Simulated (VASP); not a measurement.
**Ga2Ge: relaxation of cell and atoms with PBE**

Crystal: Ga2Ge.

```
Ga Ge
1.0
     0.00000    3.90662    3.90662
     3.90662    0.00000    3.90662
     3.90662    3.90662    0.00000
Ga Ge
4 2
Direct
  0.62500 0.62500 0.62500
  0.12500 0.62500 0.62500
  0.62500 0.62500 0.12500
  0.62500 0.12500 0.62500
  0.25000 0.25000 0.25000
  0.00000 0.00000 0.00000
```

The cell was generated, and may not be a known phase.

```
Program                : VASP 6.6.1
Task                   : relaxation of cell and atoms
Functional             : PBE
Potentials or basis    : VASP PAW PBE potentials, release 64 (Ga_d, Ge_d)
Cutoff                 : 600 eV
k mesh                 : 8 × 8 × 8
Occupations            : gaussian, width 0.1 eV
Spin                   : no spin polarisation
Dipole correction      : no
Further INCAR settings : ALGO = Fast; EDIFF = 1e-07; IBRION = 2; EDIFFG = -0.01; NSW = 100; ISIF = 3
```

| Property | Result |
| --- | --- |
| Relaxed volume | 19.78 Å³/atom |
| Relaxed cell | a = 5.516 Å, b = 5.516 Å, c = 5.516 Å, α = 60.00°, β = 60.00°, γ = 60.00° |
| Space group after relaxing (to 0.1 Å) | Fd-3m (No. 227) |
| Energy gained by relaxing | 0.1 meV/atom |
| Ionic steps | 2 |
| Pressure after relaxing | 0.0 GPa |
| Band gap on the k mesh | zero (bands 40 and 41 overlap by 3.00 eV) |

Step by step:
```csv
step,energy change (eV),largest force (eV/Å),pressure (GPa),volume (Å³)
1,0.0000,0.0000,-0.28,119.24
2,-0.0006,0.0000,-0.03,118.65
```

Final structure:
```xyz
6
Lattice="0.0000 3.9001 3.9001 3.9001 0.0000 3.9001 3.9001 3.9001 0.0000" Properties=species:S:1:pos:R:3 pbc="T T T"
Ga    4.8752    4.8752    4.8752
Ga    4.8752    2.9251    2.9251
Ga    2.9251    2.9251    4.8752
Ga    2.9251    4.8752    2.9251
Ge    1.9501    1.9501    1.9501
Ge    7.8003    7.8003    7.8003
```

Levels at points of the mesh, in eV from the Fermi level:
| k point | band 37 | band 38 | band 39 | band 40 | band 41 | band 42 | band 43 | band 44 |
| --- | --- | --- | --- | --- | --- | --- | --- | --- |
| (0.00, 0.00, 0.00) | -3.26 | -2.97 | -2.97 | -2.97 | -0.80 | -0.80 | -0.80 | -0.02 |
| (0.50, 0.00, 0.00) | -3.32 | -3.32 | -1.28 | 0.31 | 0.94 | 0.94 | 1.61 | 1.61 |
| (0.50, 0.50, 0.00) | -0.22 | -0.22 | 0.78 | 0.78 | 1.67 | 1.67 | 2.58 | 2.58 |

It took 13 min on 1 thread of Oxide Virtual Turin-like Processor, with other jobs on the host, peak memory 0.39 GiB.
